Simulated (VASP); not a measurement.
# InAs in VASP: notebook

InAs is run at these levels: PBE+D3(BJ); tasks: single point.

Everything below comes from runs of VASP 6.6.1. Logs are shortened: lines on timing, memory, paths and dates and some standing lists are left out, and cuts for length are marked.

## (1) The cell of the first run

The cell holds a slab with vacuum, 4 atoms: a = 4.335 Å, b = 4.335 Å, c = 18.839 Å, α = 90.00°, β = 90.00°, γ = 120.00°.

## (2) Single point, PBE+D3(BJ) (layers slid over each other)

Input file INCAR:

```
SYSTEM = InAs
PREC = Accurate ; ENCUT = 400
EDIFF = 1E-6 ; ISMEAR = 0
SIGMA = 0.05 ; LREAL = .False.
LASPH = .True. ; NELM = 120
ALGO = Normal ; ISIF = 2
LWAVE = .False. ; LCHARG = .False.
LDIPOL = .True. ; IDIPOL = 3
DIPOL = 0.5 0.5 0.387 ; GGA = PE
IVDW = 12 ; NBANDS = 26
GGA_COMPAT = .False. ; NELMDL = -8
```

Input file KPOINTS:

```
regular mesh
0
Gamma
  6 6 1
  0 0 0
```

Input file POSCAR:

```
InAs
1.0
    4.3353559979      0.0000000000      0.0000000000
   -2.1676779990      3.7545284287      0.0000000000
    0.0000000000      0.0000000000     18.8390615430
In As
2 2
Direct
    0.3333333333      0.6666666667      0.2744048986
    0.8888888889      0.1111111111      0.5350086850
    0.6666666667      0.3333333333      0.2388654015
    1.2222222222     -0.2222222222      0.4994691880
```

Potentials or basis: VASP PAW PBE potentials, release 64 (In_d, As).

Run with:

```bash
cat potpaw_PBE.64/In_d/POTCAR potpaw_PBE.64/As/POTCAR > POTCAR
mpirun -np 1 vasp_std > vasp.out
```

OUTCAR:

```text
SYSTEM = InAs
   PREC = Accurate
   ENCUT = 400
   EDIFF = 1E-6
   ISMEAR = 0
   LREAL = .False.
   LASPH = .True.
   NELM = 120
   ISIF = 2
   GGA = PE
   IVDW = 12
   NELMDL = -8
 IVDW          = 12

 ion  position               nearest neighbor table
   1  0.333  0.667  0.274-   3 2.59   3 2.59   3 2.59
   2  0.889  0.111  0.535-   4 2.59   4 2.59   4 2.59
   3  0.667  0.333  0.239-   1 2.59   1 2.59   1 2.59
   4  0.222  0.778  0.499-   2 2.59   2 2.59   2 2.59

  LATTYP: Found a hexagonal cell.
 ALAT       =     4.3353559979
 C/A-ratio  =     4.3454474216

  Lattice vectors:

 A1 = (   4.3353559979,   0.0000000000,   0.0000000000)
 A2 = (  -2.1676779990,   3.7545284287,   0.0000000000)
 A3 = (   0.0000000000,   0.0000000000,  18.8390615430)

Analysis of symmetry for initial positions (statically):
=====================================================================
 Subroutine PRICEL returns:
 Original cell was already a primitive cell.

 Routine SETGRP: Setting up the symmetry group for a
 hexagonal supercell.

 Subroutine GETGRP returns: Found  2 space group operations
 (whereof  2 operations were pure point group operations)
 out of a pool of 24 trial point group operations.

The static configuration has the point symmetry C_1h.

Analysis of symmetry for dynamics (positions and initial velocities):
=====================================================================
 Subroutine PRICEL returns:
 Original cell was already a primitive cell.

 Routine SETGRP: Setting up the symmetry group for a
 hexagonal supercell.

 Subroutine GETGRP returns: Found  2 space group operations
 (whereof  2 operations were pure point group operations)
 out of a pool of 24 trial point group operations.

The dynamic configuration has the point symmetry C_1h.

 Subroutine INISYM returns: Found  2 space group operations
 (whereof  2 operations are pure point group operations),
 and found     1 'primitive' translations

----------------------------------------------------------------------------------------

                                     Primitive cell

  volume of cell :     306.6475

  direct lattice vectors                    reciprocal lattice vectors
     4.335355998  0.000000000  0.000000000     0.230661565  0.133172517  0.000000000
    -2.167677999  3.754528429  0.000000000     0.000000000  0.266345033  0.000000000
     0.000000000  0.000000000 18.839061543     0.000000000  0.000000000  0.053081200
[... 80 lines left out ...]
   IBRION =     -1    ionic relax: 0-MD 1-quasi-New 2-CG
   NFREE  =      0    steps in history (QN), initial steepest desc. (CG)
   ISIF   =      2    stress and relaxation
   ISYM   =      2    0-nonsym 1-usesym 2-fastsym
   POTIM  = 0.5000    time-step for ionic-motion
   TEBEG  =    0.0;   TEEND  =   0.0 temperature during run
   PSTRESS=    0.0 pullay stress
   NELECT =      36.0000    total number of electrons
   NUPDOWN=      -1.0000    fix difference up-down
   EMIN   =  10.00;   EMAX   =-10.00  energy-range for DOS
   EFERMI =   0.00;   METHOD = LEGACY
   ISMEAR =     0;   SIGMA  =   0.05  broadening in eV -4-tet -1-fermi 0-gaus
   EFERMI_NEDOS =   21; number of points for ismear=-14 and -15
   IALGO  =     38    algorithm
   IMIX   =      4    mixing-type and parameters
     AMIX     =   0.40;   BMIX     =  1.00
     AMIX_MAG =   1.60;   BMIX_MAG =  1.00
  volume/ion in A,a.u.               =      76.66       517.34
  Fermi-wavevector in a.u.,A,eV,Ry     =   0.801609  1.514821  8.742788  0.642577
  Thomas-Fermi vector in A             =   1.909128
   LORBIT       =      0    0 simple, 1 ext, 2 COOP (PROOUT), +10 PAW based schemes
   GGA     = PE    functional components
   LHFCALC =     F    Hartree Fock is set to
   AEXX    =    0.0000 exact exchange contribution
   IVDW    =    12    specifies the selected vdW correction
   LEPSILON=     F    determine dielectric tensor
   LRPA    =     F    only Hartree local field effects (RPA)
 non-spin polarized calculation
 Gauss-broadening in eV      SIGMA  =   0.05
  energy-cutoff  :      400.00
  volume of cell :      306.65
 maximum number of plane-waves:      5613
   NGX = 15   NGY = 15   NGZ = 61

 number of electron      35.9999999 magnetization

 dipolmoment           0.000000      0.000000     -0.160707 electrons x Angstroem

 Free energy of the ion-electron system (eV)
  ---------------------------------------------------
  ext. energy  EPLUGINS =         0.00000000
  ---------------------------------------------------
  free energy    TOTEN  =       -13.85370008 eV

  energy without entropy =      -13.85232785  energy(sigma->0) =      -13.85301396

 E-fermi :  -1.3002     XC(G=0):  -4.2270

 val. band max:       -1.3444691189   @ k =   0.0000   0.0000   0.0000
 cond. band min:      -1.2729531865   @ k =   0.0000   0.0000   0.0000
 fundamental gap:      0.0715159325
 Fermi energy:        -1.3001824681

 k-point     1 :       0.0000    0.0000    0.0000
  band No.  band energies     occupation
      1     -16.2364      2.00000
      2     -16.1227      2.00000
      3     -16.1223      2.00000
      4     -16.0373      2.00000
      5     -16.0361      2.00000
      6     -15.4275      2.00000
[... 366 lines left out ...]
     25       4.4090      0.00000
     26       4.7318      0.00000

------------------------ aborting loop because EDIFF is reached ----------------------------------------

 vacuum level on the upper side and lower side of the slab       (xc-potential included)        -0.873         0.788

 Edisp (eV)   -0.67858

 E8    (eV) :    -0.3212

  FORCE on cell =-STRESS in cart. coord.  units (eV):
  Direction    XX          YY          ZZ          XY          YZ          ZX
  --------------------------------------------------------------------------------------
  -------------------------------------------------------------------------------------
  Total       0.01530     0.05108    -0.76940     0.03098    -0.04408     0.07636
  in kB       0.07994     0.26687    -4.02000     0.16188    -0.23033     0.39894
  external pressure =       -1.22 kB  Pullay stress =        0.00 kB

 VOLUME and BASIS-vectors are now :
 -----------------------------------------------------------------------------
  energy-cutoff  :      400.00
  volume of cell :      306.65
      direct lattice vectors                 reciprocal lattice vectors
     4.335355998  0.000000000  0.000000000     0.230661565  0.133172517  0.000000000
    -2.167677999  3.754528429  0.000000000     0.000000000  0.266345033  0.000000000
     0.000000000  0.000000000 18.839061543     0.000000000  0.000000000  0.053081200

 POSITION                                       TOTAL-FORCE (eV/Angst)
 -----------------------------------------------------------------------------------
     -0.00000      2.50302      5.16953        -0.012301      0.007102      0.177947
      3.61280      0.41717     10.07906        -0.012116      0.006995     -0.058698
      2.16768      1.25151      4.50000        -0.006749      0.003897     -0.015228
     -0.72256      2.92019      9.40953         0.031166     -0.017994     -0.104022
 -----------------------------------------------------------------------------------
    total drift:                                0.000548     -0.000316      0.000075

  FREE ENERGIE OF THE ION-ELECTRON SYSTEM (eV)
  ---------------------------------------------------
  free  energy   TOTEN  =       -14.5322811275 eV

  energy  without entropy=      -14.5309088928  energy(sigma->0) =      -14.53159501

 vacuum level on the upper side and lower side of the slab         2.327         4.116
```

OSZICAR:

```text
N       E                     dE             d eps       ncg     rms          rms(c)
DAV:   1     0.249091757536E+03    0.24909E+03   -0.13122E+04   732   0.948E+02
DAV:   2     0.971694141571E+01   -0.23937E+03   -0.23472E+03   756   0.266E+02
DAV:   3    -0.138634972262E+02   -0.23580E+02   -0.23450E+02   886   0.110E+02
[... 18 lines left out ...]
DAV:  22    -0.138536802227E+02   -0.66670E-04   -0.36446E-06   620   0.565E-03    0.117E-03
DAV:  23    -0.138536906095E+02   -0.10387E-04   -0.72997E-07   640   0.349E-03    0.130E-03
DAV:  24    -0.138536964770E+02   -0.58675E-05   -0.25369E-07   512   0.170E-03    0.116E-03
DAV:  25    -0.138536995023E+02   -0.30253E-05   -0.21257E-07   526   0.165E-03    0.302E-04
DAV:  26    -0.138537000802E+02   -0.57795E-06   -0.40736E-08   588   0.928E-04
   1 F= -.14532281E+02 E0= -.14531595E+02  d E =-.137223E-02
```

It took 3.5 min on 1 thread of Intel Xeon (Emerald Rapids), shared host; peak memory 0.33 GiB.

What came out:

| Property | Result |
| --- | --- |
| Free energy | -14.5323 eV |
| Largest force | 0.179 eV/Å |
| Band gap on the k mesh | 0.07 eV |
| Dispersion energy per atom | -0.170 eV |

Forces in eV/Å, atoms in the order of the input:
```
In  -0.012  0.007  0.178
In  -0.012  0.007 -0.059
As  -0.007  0.004 -0.015
As   0.031 -0.018 -0.104
```

Caveat: the cell differs from its parent crystal (layers slid over each other); semilocal functionals underestimate gaps, and a narrow one can read as zero; spin-orbit coupling is left out, which moves the levels of the heavy elements.

## (3) Single point, PBE+D3(BJ)

Input file INCAR:

```
PREC = Accurate
ENCUT = 400
EDIFF = 1E-6
ISMEAR = 0
SIGMA = 0.05
LREAL = F
LASPH = T
NELM = 120
ALGO = Normal
ISIF = 2
LWAVE = F
LCHARG = F
LDIPOL = T
IDIPOL = 3
DIPOL = 0.5 0.5 0.366
GGA = PE
IVDW = 12
NBANDS = 26
GGA_COMPAT = F
NELMDL = -8
```

Input file KPOINTS:

```
Automatic mesh
0
Gamma
  6 6 1
```

Input file POSCAR:

```
InAs
1.0
    4.3353559979      0.0000000000      0.0000000000
   -2.1676779990      3.7545284287      0.0000000000
    0.0000000000      0.0000000000     18.8390615430
In As
2 2
Direct
    0.3333333333      0.6666666667      0.2744048986
    0.1111111111      0.8888888889      0.4925437247
    0.6666666667      0.3333333333      0.2388654015
    0.4444444444      0.5555555556      0.4570042277
```

Potentials or basis: VASP PAW PBE potentials, release 64 (In_d, As).

Run with:

```bash
cat potpaw_PBE.64/In_d/POTCAR potpaw_PBE.64/As/POTCAR > POTCAR
mpirun -np 1 vasp_std > vasp.out
```

Run time: 2.3 min. Hardware: 1 thread of Intel Xeon 8481C, shared host; peak memory 0.34 GiB.

It converged, with:

| Quantity | Value |
| --- | --- |
| Free energy | -14.7048 eV |
| Largest force | 0.338 eV/Å |
| Band gap on the k mesh | 0.08 eV |
| Dispersion energy per atom | -0.192 eV |

Forces in eV/Å, atoms in the order of the input:
```
In   0.032 -0.018  0.336
In   0.052 -0.030 -0.012
As   0.079 -0.046 -0.061
As  -0.163  0.094 -0.263
```

Levels at points of the mesh, in eV from the valence-band top:
```
           k point  band 15  band 16  band 17  band 18  band 19  band 20  band 21  band 22
(0.00, 0.00, 0.00)    -0.98    -0.98     0.00     0.00     0.08     0.86     2.22     4.00
(0.50, 0.00, 0.00)    -2.22    -1.76    -1.23    -0.41     0.85     1.55     2.06     2.90
(0.50, 0.50, 0.00)    -2.22    -1.59    -1.23    -0.60     0.63     1.71     2.14     3.04
```

Caveat: semilocal functionals underestimate gaps, and a narrow one can read as zero; spin-orbit coupling is left out, which moves the levels of the heavy elements.
